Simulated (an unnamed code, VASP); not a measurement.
# AlN: VASP beside the unnamed code

```
Al N
1.0
     2.90844    0.00000    0.00000
    -1.45422    2.51879    0.00000
     0.00000    0.00000    5.72511
Al N
2 2
Direct
  0.00000 0.00000 0.00000
  0.00000 0.00000 0.50000
  0.33333 0.66667 0.25000
  0.66667 0.33333 0.75000
```

Change from the starting cell: species swapped into the TiS type (P6_3/mmc, No. 194).

Alike in both runs: task relaxation of cell and atoms; functional PBE; k mesh 6 × 6 × 4; occupations gaussian, width 0.1 eV; no spin polarisation.

|  | VASP | unnamed code |
| --- | --- | --- |
| version | VASP 6.6.1 | unnamed code |
| potentials or method | VASP PAW PBE potentials, release 64 (Al, N), cutoff 600 eV | scalar-relativistic, plane waves, PAW |
| valence electrons in the cell | 16 | 16 |

```csv
,VASP,unnamed code,unnamed code less VASP
"gap on the k mesh at the Fermi level, each at its own relaxed structure (eV)",4.83,4.82,-0.008
relaxed volume (Å³/atom),8.61,8.62,+0.015
relaxed cell length with the largest relative difference (Å),4.880,4.883,+0.0029
```

Noted on VASP's run: the volume moved by over 15 %.

Time and hardware:

- unnamed code: 5.8 s of wall time on 1 thread of an Arm Neoverse V2, started by `dft run input.yaml --threads 1 --pin off --max-ram 2048MiB --backend cpu --events-out ev --progress --plain --runs-dir out`.

Each time is that of a single run on a host shared with other jobs, which can slow it. The unnamed code's time covers its whole relaxation, of 8 steps. The unnamed code was a development build. These times show the scale of the cost.
